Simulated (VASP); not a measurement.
# ZnB4 (Pm-3m) in VASP: notebook

ZnB4 is run at these levels: PBE; tasks: single point, relaxation of cell and atoms.

Program: VASP 6.6.1. These are calculated values, not measurements. Logs are shortened: lines on timing, memory, paths and dates and some standing lists are left out, and cuts for length are marked.

## Step 1: The cell of the first run

The structure is cubic, space group Pm-3m (No. 221). Conventional cell: a = 3.964 Å, b = 3.964 Å, c = 3.964 Å, α = 90.00°, β = 90.00°, γ = 90.00°. Within 2.6 Å of Zn (site symmetry m-3m) lie 6 B at 1.98 Å. Within 3.7 Å of B (site symmetry m-3m) lie 12 B at 2.80 Å and 8 Zn at 3.43 Å. Within 2.6 Å of B (site symmetry 4/mmm) lie 2 Zn at 1.98 Å.

The cell was generated, and may not be a known phase.

## Step 2: Single point, PBE

File INCAR:

```
  PREC = Accurate
  ENCUT = 500
  EDIFF = 1E-6
  ISMEAR = 0
  SIGMA = 0.1
  LREAL = F
  LASPH = T
  NELM = 120
  ALGO = Normal
  ISIF = 2
  LWAVE = F
  LCHARG = F
  GGA = PE
  NBANDS = 20
  GGA_COMPAT = F
```

File KPOINTS:

```
Automatic mesh
0
Gamma
  10 10 10
```

File POSCAR:

```
ZnB4
1.0
    3.9642655965      0.0000000000      0.0000000000
    0.0000000000      3.9642655965      0.0000000000
    0.0000000000      0.0000000000      3.9642655965
Zn B
1 4
Direct
    0.0000000000      0.0000000000      0.0000000000
    0.5000000000      0.5000000000      0.5000000000
    0.5000000000      0.0000000000      0.0000000000
    0.0000000000      0.5000000000      0.0000000000
    0.0000000000      0.0000000000      0.5000000000
```

Potentials or basis: VASP PAW PBE potentials, release 64 (Zn, B).

Launch:

```console
$ cat potpaw_PBE.64/Zn/POTCAR potpaw_PBE.64/B/POTCAR > POTCAR
$ mpirun -np 1 vasp_std > vasp.out
```

OUTCAR:

```text
PREC = Accurate
   ENCUT = 500
   EDIFF = 1E-6
   ISMEAR = 0
   LREAL = F
   LASPH = T
   NELM = 120
   ISIF = 2
   GGA = PE

 ion  position               nearest neighbor table
   1  0.000  0.000  0.000-   3 1.98   4 1.98   5 1.98   5 1.98   4 1.98   3 1.98
   2  0.500  0.500  0.500-
   3  0.500  0.000  0.000-   1 1.98   1 1.98
   4  0.000  0.500  0.000-   1 1.98   1 1.98
   5  0.000  0.000  0.500-   1 1.98   1 1.98

  LATTYP: Found a simple cubic cell.
 ALAT       =     3.9642655965

  Lattice vectors:

 A1 = (   3.9642655965,   0.0000000000,   0.0000000000)
 A2 = (   0.0000000000,   3.9642655965,   0.0000000000)
 A3 = (   0.0000000000,   0.0000000000,   3.9642655965)

Analysis of symmetry for initial positions (statically):
=====================================================================
 Subroutine PRICEL returns:
 Original cell was already a primitive cell.

 Routine SETGRP: Setting up the symmetry group for a
 simple cubic supercell.

 Subroutine GETGRP returns: Found 48 space group operations
 (whereof 48 operations were pure point group operations)
 out of a pool of 48 trial point group operations.

The static configuration has the point symmetry O_h .

Analysis of symmetry for dynamics (positions and initial velocities):
=====================================================================
 Subroutine PRICEL returns:
 Original cell was already a primitive cell.

 Routine SETGRP: Setting up the symmetry group for a
 simple cubic supercell.

 Subroutine GETGRP returns: Found 48 space group operations
 (whereof 48 operations were pure point group operations)
 out of a pool of 48 trial point group operations.

The dynamic configuration has the point symmetry O_h .

 Subroutine INISYM returns: Found 48 space group operations
 (whereof 48 operations are pure point group operations),
 and found     1 'primitive' translations

----------------------------------------------------------------------------------------

                                     Primitive cell

  volume of cell :      62.3000

  direct lattice vectors                    reciprocal lattice vectors
     3.964265597  0.000000000  0.000000000     0.252253532  0.000000000  0.000000000
     0.000000000  3.964265597  0.000000000     0.000000000  0.252253532  0.000000000
     0.000000000  0.000000000  3.964265597     0.000000000  0.000000000  0.252253532

  length of vectors
     3.964265597  3.964265597  3.964265597     0.252253532  0.252253532  0.252253532

  position of ions in fractional coordinates (direct lattice)
     0.000000000  0.000000000  0.000000000
     0.500000000  0.500000000  0.500000000
     0.500000000  0.000000000  0.000000000
     0.000000000  0.500000000  0.000000000
     0.000000000  0.000000000  0.500000000

  ion indices of the primitive-cell ions
   primitive index   ion index
                 1           1
                 2           2
                 3           3
                 4           4
                 5           5

----------------------------------------------------------------------------------------

 KPOINTS: Automatic mesh

Automatic generation of k-mesh.
 Grid dimensions read from file:
 generate k-points for:   10   10   10

 Generating k-lattice:

  Cartesian coordinates                     Fractional coordinates (reciprocal lattice)
     0.025225353  0.000000000  0.000000000     0.100000000  0.000000000  0.000000000
     0.000000000  0.025225353  0.000000000     0.000000000  0.100000000  0.000000000
     0.000000000  0.000000000  0.025225353     0.000000000  0.000000000  0.100000000

  Length of vectors
     0.025225353  0.025225353  0.025225353

  Shift w.r.t. Gamma in fractional coordinates (k-lattice)
     0.000000000  0.000000000  0.000000000

 Subroutine IBZKPT returns following result:
 ===========================================

 Found     56 irreducible k-points:

 Following reciprocal coordinates:
            Coordinates               Weight
  0.000000  0.000000  0.000000      1.000000
  0.100000  0.000000  0.000000      6.000000
  0.200000  0.000000  0.000000      6.000000
  0.300000  0.000000  0.000000      6.000000
  0.400000  0.000000  0.000000      6.000000
  0.500000  0.000000  0.000000      3.000000
[... 16 lines left out ...]
  0.200000  0.100000  0.100000     24.000000
  0.300000  0.100000  0.100000     24.000000
 [... further k-points ...]
   k-points           NKPTS =     56   k-points in BZ     NKDIM =     56   number of bands    NBANDS=     20
   number of dos      NEDOS =    301   number of ions     NIONS =      5
   total plane-waves  NPLWV =  27000
   dimension x,y,z NGX =    30 NGY =   30 NGZ =   30
   dimension x,y,z NGXF=    60 NGYF=   60 NGZF=   60
   ions per type =               1   4
   NGX,Y,Z   is equivalent  to a cutoff of  12.58, 12.58, 12.58 a.u.
   NGXF,Y,Z  is equivalent  to a cutoff of  25.16, 25.16, 25.16 a.u.
 SYSTEM =  unknown system
   PREC   = accura    normal or accurate (medium, high low for compatibility)
   ISTART =      0    job   : 0-new  1-cont  2-samecut
   ICHARG =      2    charge: 1-file 2-atom 10-const
   ISPIN  =      1    spin polarized calculation?
   LNONCOLLINEAR =      F non collinear calculations
   LSORBIT =      F    spin-orbit coupling
   LASPH  =      T    aspherical Exc in radial PAW
   ENCUT  =  500.0 eV  36.75 Ry    6.06 a.u.   7.23  7.23  7.23*2*pi/ulx,y,z
   NELM   =    120;   NELMIN=  2; NELMDL= -5     # of ELM steps
   EDIFF  = 0.1E-05   stopping-criterion for ELM
   LREAL  =      F    real-space projection
   EDIFFG = 0.1E-04   stopping-criterion for IOM
   NSW    =      0    number of steps for IOM
   IBRION =     -1    ionic relax: 0-MD 1-quasi-New 2-CG
   NFREE  =      0    steps in history (QN), initial steepest desc. (CG)
   ISIF   =      2    stress and relaxation
   ISYM   =      2    0-nonsym 1-usesym 2-fastsym
   POTIM  = 0.5000    time-step for ionic-motion
   TEBEG  =    0.0;   TEEND  =   0.0 temperature during run
   PSTRESS=    0.0 pullay stress
   NELECT =      24.0000    total number of electrons
   NUPDOWN=      -1.0000    fix difference up-down
   EMIN   =  10.00;   EMAX   =-10.00  energy-range for DOS
   EFERMI =   0.00;   METHOD = LEGACY
   ISMEAR =     0;   SIGMA  =   0.10  broadening in eV -4-tet -1-fermi 0-gaus
   EFERMI_NEDOS =   21; number of points for ismear=-14 and -15
   IALGO  =     38    algorithm
   IMIX   =      4    mixing-type and parameters
     AMIX     =   0.40;   BMIX     =  1.00
     AMIX_MAG =   1.60;   BMIX_MAG =  1.00
  volume/ion in A,a.u.               =      12.46        84.08
  Fermi-wavevector in a.u.,A,eV,Ry     =   1.191194  2.251030 19.305894  1.418943
  Thomas-Fermi vector in A             =   2.327261
   LORBIT       =      0    0 simple, 1 ext, 2 COOP (PROOUT), +10 PAW based schemes
   GGA     = PE    functional components
   LHFCALC =     F    Hartree Fock is set to
   AEXX    =    0.0000 exact exchange contribution
   IVDW    =     0    specifies the selected vdW correction
   LEPSILON=     F    determine dielectric tensor
   LRPA    =     F    only Hartree local field effects (RPA)
 non-spin polarized calculation
 Gauss-broadening in eV      SIGMA  =   0.10
  energy-cutoff  :      500.00
  volume of cell :       62.30
 maximum number of plane-waves:      1600
 NGX is ok and might be reduce to    30

 number of electron      24.0000026 magnetization

 Free energy of the ion-electron system (eV)
  ---------------------------------------------------
  ext. energy  EPLUGINS =         0.00000000
  ---------------------------------------------------
  free energy    TOTEN  =       -14.64474219 eV

  energy without entropy =      -14.62826658  energy(sigma->0) =      -14.63650438

 E-fermi :   2.9675     XC(G=0): -10.3931

 val. band max:        2.9497670176   @ k =   0.2000   0.1000   0.1000
 cond. band min:       2.9748210861   @ k =   0.3000   0.2000   0.0000
 fundamental gap:      0.0250540685
 Fermi energy:         2.9674899271

 k-point     1 :       0.0000    0.0000    0.0000
  band No.  band energies     occupation
      1      -8.8644      2.00000
      2      -6.6790      2.00000
      3      -6.6790      2.00000
      4      -5.7541      2.00000
      5      -5.7541      2.00000
      6      -5.7541      2.00000
[... 12 lines left out ...]
     19       9.0133      0.00000
     20       9.0133      0.00000

 k-point     2 :       0.1000    0.0000    0.0000
  band No.  band energies     occupation
      1      -8.7869      2.00000
      2      -6.6763      2.00000
      3      -6.6723      2.00000
      4      -5.7650      2.00000
      5      -5.7650      2.00000
      6      -5.7538      2.00000
[... 12 lines left out ...]
     19       8.8912      0.00000
     20       8.8982      0.00000

 k-point     3 :       0.2000    0.0000    0.0000
  band No.  band energies     occupation
      1      -8.5591      2.00000
      2      -6.6692      2.00000
      3      -6.6512      2.00000
      4      -5.7927      2.00000
      5      -5.7927      2.00000
      6      -5.7529      2.00000
[... 12 lines left out ...]
     19       8.5615      0.00000
     20       8.5646      0.00000

 k-point     4 :       0.3000    0.0000    0.0000
  band No.  band energies     occupation
      1      -8.2030      2.00000
      2      -6.6603      2.00000
      3      -6.6087      2.00000
      4      -5.8258      2.00000
      5      -5.8258      2.00000
      6      -5.7517      2.00000
[... 12 lines left out ...]
     19       8.1084      0.00000
     20       8.1135      0.00000

 k-point     5 :       0.4000    0.0000    0.0000
  band No.  band energies     occupation
      1      -7.7958      2.00000
      2      -6.6531      2.00000
      3      -6.5060      2.00000
      4      -5.8518      2.00000
      5      -5.8518      2.00000
      6      -5.7508      2.00000
[... 12 lines left out ...]
     19       7.5950      0.00000
     20       7.6497      0.00000
[... 353 lines left out ...]
      6      -5.7800      2.00000
[... 12 lines left out ...]
     19       8.0055      0.00000
     20       8.0055      0.00000

 k-point    22 :       0.1000    0.1000    0.1000
  band No.  band energies     occupation
      1      -8.6318      2.00000
      2      -6.6642      2.00000
      3      -6.6642      2.00000
      4      -5.7794      2.00000
      5      -5.7746      2.00000
      6      -5.7746      2.00000
[... 12 lines left out ...]
     19       8.1951      0.00000
     20       8.9215      0.00000

 k-point    23 :       0.2000    0.1000    0.1000
  band No.  band energies     occupation
      1      -8.4042      2.00000
      2      -6.6565      2.00000
      3      -6.6415      2.00000
      4      -5.8090      2.00000
      5      -5.8041      2.00000
      6      -5.7743      2.00000
[... 12 lines left out ...]
     19       7.6204      0.00000
     20       8.6111      0.00000

 k-point    24 :       0.3000    0.1000    0.1000
  band No.  band energies     occupation
      1      -8.0486      2.00000
      2      -6.6470      2.00000
      3      -6.5965      2.00000
      4      -5.8489      2.00000
      5      -5.8393      2.00000
      6      -5.7726      2.00000
[... 12 lines left out ...]
     19       7.0011      0.00000
     20       8.1767      0.00000

 [... further k-points ...]
[... 5 lines left out ...]
  --------------------------------------------------------------------------------------
  -------------------------------------------------------------------------------------
  Total        0.1634521      0.1634521      0.1634521      0.0000000      0.0000000     -0.0000000
  in kB        4.2035186      4.2035186      4.2035186      0.0000000      0.0000000     -0.0000000
  external PRESSURE =       4.2035186 kB  Pullay stress =       0.0000000 kB

 VOLUME and BASIS-vectors are now :
 -----------------------------------------------------------------------------
  energy-cutoff  :      500.00
  volume of cell :       62.30
      direct lattice vectors                 reciprocal lattice vectors
     3.964265597  0.000000000  0.000000000     0.252253532  0.000000000  0.000000000
     0.000000000  3.964265597  0.000000000     0.000000000  0.252253532  0.000000000
     0.000000000  0.000000000  3.964265597     0.000000000  0.000000000  0.252253532

 POSITION                                       TOTAL-FORCE (eV/Angst)
 -----------------------------------------------------------------------------------
      0.00000      0.00000      0.00000         0.000000      0.000000      0.000000
      1.98213      1.98213      1.98213         0.000000      0.000000      0.000000
      1.98213      0.00000      0.00000         0.000000      0.000000      0.000000
      0.00000      1.98213      0.00000         0.000000      0.000000      0.000000
      0.00000      0.00000      1.98213         0.000000      0.000000      0.000000
 -----------------------------------------------------------------------------------
    total drift:                                0.000000     -0.000000      0.000000

  FREE ENERGIE OF THE ION-ELECTRON SYSTEM (eV)
  ---------------------------------------------------
  free  energy   TOTEN  =       -14.6447421919 eV

  energy  without entropy=      -14.6282665753  energy(sigma->0) =      -14.63650438
```

Run time: 43 s. Hardware: 1 thread of Intel Xeon (Emerald Rapids), shared host; peak memory 0.2 GiB.

What came out:

| Item | Value |
| --- | --- |
| Free energy | -14.6447 eV |
| Pressure | 0.4 GPa |
| Band gap on the k mesh | zero (bands 12 and 13 overlap by 3.96 eV) |

Levels at points of the mesh, in eV from the Fermi level:
| k point | band 8 | band 9 | band 10 | band 11 | band 12 | band 13 | band 14 | band 15 | band 16 | band 17 |
| --- | --- | --- | --- | --- | --- | --- | --- | --- | --- | --- |
| (0.00, 0.00, 0.00) | -4.09 | -4.09 | -3.60 | -2.05 | -2.05 | 1.61 | 1.61 | 1.61 | 2.66 | 2.66 |
| (0.50, 0.00, 0.00) | -2.88 | -2.88 | -2.77 | -1.52 | -0.47 | -0.47 | 0.02 | 1.01 | 3.29 | 3.29 |
| (0.50, 0.50, 0.00) | -7.47 | -5.89 | -1.87 | 0.23 | 0.49 | 0.49 | 1.01 | 1.27 | 1.27 | 1.40 |
| (0.50, 0.50, 0.50) | -6.38 | -6.38 | -4.71 | -3.40 | -3.40 | -3.40 | 5.14 | 5.14 | 5.31 | 5.31 |

(Part 1 of 2 ends here.)

The gap in the log of VASP goes by the Fermi energy; the results here count the filled bands.